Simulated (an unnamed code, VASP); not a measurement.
One calculation of HfSiO4, two programs

File INCAR:

```
SYSTEM = HfSiO4
  ALGO = Fast
  EDIFF = 1E-7
  EDIFFG = -0.01
  ENCUT = 600
  GGA = PE
  IBRION = 2
  ISIF = 3
  ISMEAR = 0
  LASPH = .TRUE.
  LCHARG = .FALSE.
  LREAL = .FALSE.
  LWAVE = .FALSE.
  NELM = 60
  NSW = 100
  PREC = Accurate
  SIGMA = 0.1
```

The input KPOINTS:

```
k-points
0
G
  12 12 14
  0 0 0
```

The input POSCAR:

```
HfSiO4
1.0
    5.4465557057      0.0000000000      0.0000000000
   -2.7232778529      4.7168556043      0.0000000000
    0.0000000000      0.0000000000      2.6265130260
Hf Si O
1 1 4
Direct
    0.0000000000      0.0000000000      0.0000000000
    0.3333333333      0.6666666667      0.0000000000
    0.6666666667      0.3333333333      0.0000000000
    0.0572094935      0.5286047468      0.5000000000
    0.4713952532      0.5286047468      0.5000000000
    0.4713952532      0.9427905065      0.5000000000
```

Input for the unnamed code:

```yaml
crystal:
  lattice:
    - [5.4465553368, 0.0, 0.0]
    - [-2.7232776684, 4.7168552848, 0.0]
    - [0.0, 0.0, 2.6265131273]
  atoms:
    - { symbol: Hf, position: [0.0, 0.0, 0.0] }
    - { symbol: Si, position: [0.3333333333, 0.6666666667, 0.0] }
    - { symbol: O, position: [0.6666666667, 0.3333333333, 0.0] }
    - { symbol: O, position: [0.0572094854, 0.5286047427, 0.5] }
    - { symbol: O, position: [0.4713952573, 0.5286047427, 0.5] }
    - { symbol: O, position: [0.4713952573, 0.9427905146, 0.5] }
basis:
  ecutwfc: 420
kpoints:
  mp_grid: { grid: [12, 12, 14] }
hamiltonian:
  xc: pbe
scf:
  occupations: { method: gaussian, width: 0.1 }
output:
  forces: true
  stress: true
  eigenvalues: true
relax:
  adjacent_minimum: "off"
  f_tol: 0.01
  max_steps: 80
  cell: { stress_tol: 0.05 }
```

Change from the starting cell: species swapped into the CeCuPt4 type (P-6m2, No. 187).

Alike in both runs: task relaxation of cell and atoms; functional PBE; k mesh 12 × 12 × 14; occupations gaussian, width 0.1 eV; no spin polarisation.

|  | VASP | unnamed code |
| --- | --- | --- |
| version | VASP 6.6.1 | unnamed code |
| potentials or method | VASP PAW PBE potentials, release 64 (Hf_pv, Si, O) | scalar-relativistic, plane waves, PAW |
| plane-wave cutoff (eV) | 600 | 420 |
| valence electrons in the cell | 38 | 54 |

```tsv
	VASP	unnamed code	unnamed code less VASP
gap on the k mesh at the Fermi level, each at its own relaxed structure (eV)	none	none	-
relaxed volume (Å³/atom)	11.21	11.30	+0.094
relaxed length of the cell vector where the two differ most in proportion (Å)	5.444	5.472	+0.0273
```

A gap of «none» marks a metal or a gap that the smearing closes. VASP's potentials hold 38 valence electrons a cell and the unnamed code's 54, so a difference there can come from the potentials and not from the codes.

Spin-orbit coupling is off throughout.

Run times:

- unnamed code: 6.0 min of wall time on 1 thread of an Intel Xeon Platinum 8259CL (Skylake/Cascade Lake), started by `dft run input.yaml --threads 1 --pin off --max-ram 2560MiB --backend cpu --events-out ev --progress --plain --runs-dir out`.

Each time is that of a single run on a host shared with other jobs, which can slow it. The unnamed code's time covers its whole relaxation, of 7 steps. The unnamed code was a development build.
